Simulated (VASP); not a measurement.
Input of a VASP 6.6.1 run:

INCAR

```
PREC     = Accurate       # precision mode
ENCUT    = 500            # plane-wave cutoff, eV
EDIFF    = 1E-6           # SCF threshold, eV
ISMEAR   = -1             # smearing method
SIGMA    = 0.1            # smearing width, eV
LREAL    = False          # projectors in reciprocal space
LASPH    = True           # aspherical terms in the spheres
NELM     = 120            # most SCF steps
ALGO     = Normal         # electronic algorithm
ISIF     = 2              # what is computed and relaxed
LWAVE    = False          # write WAVECAR
LCHARG   = False          # write CHGCAR
GGA      = PE             # functional
NBANDS   = 47             # bands
GGA_COMPAT= False
```

KPOINTS

```
Automatic mesh
0
Gamma
  3 3 3
```

The input POSCAR:

```
BaScSb3
1.0
    7.2564400000      0.0000000000      0.0000000000
   -3.6282200000      6.2842640000      0.0000000000
    0.0000000000      0.0000000000      6.2274780000
Sc Sb Ba
2 6 2
Direct
    0.0000000000      0.0000000000      0.0000000000
    0.0000000000      0.0000000000      0.5000000000
    0.1655000000      0.3310000000      0.2500000000
    0.8345000000      0.1655000000      0.7500000000
    0.6690000000      0.8345000000      0.2500000000
    0.8345000000      0.6690000000      0.7500000000
    0.1655000000      0.8345000000      0.2500000000
    0.3310000000      0.1655000000      0.7500000000
    0.3333000000      0.6667000000      0.7500000000
    0.6666000000      0.3333000000      0.2500000000
```

Potentials or basis: VASP PAW PBE potentials, release 64 (Sc_sv, Sb, Ba_sv).

Run with:

```bash
$ cat potpaw_PBE.64/Sc_sv/POTCAR potpaw_PBE.64/Sb/POTCAR potpaw_PBE.64/Ba_sv/POTCAR > POTCAR
$ mpirun -np 1 vasp_std > vasp.out
```

(1) What does it give for the pressure?

(2) Estimate the largest force.

## Answers

(1) 11.7 GPa.

(2) 3.590 eV/Å.

Caveat: the cell stands under pressure; forces of over 1 eV/Å act on the atoms, so gaps and moduli don't describe the material at rest.

Time and hardware: the PBE single point behind this (10 atoms in its input) needed 2.1 min on one MPI rank of Intel Xeon (Emerald Rapids). The host was shared with other jobs, which can slow a run.
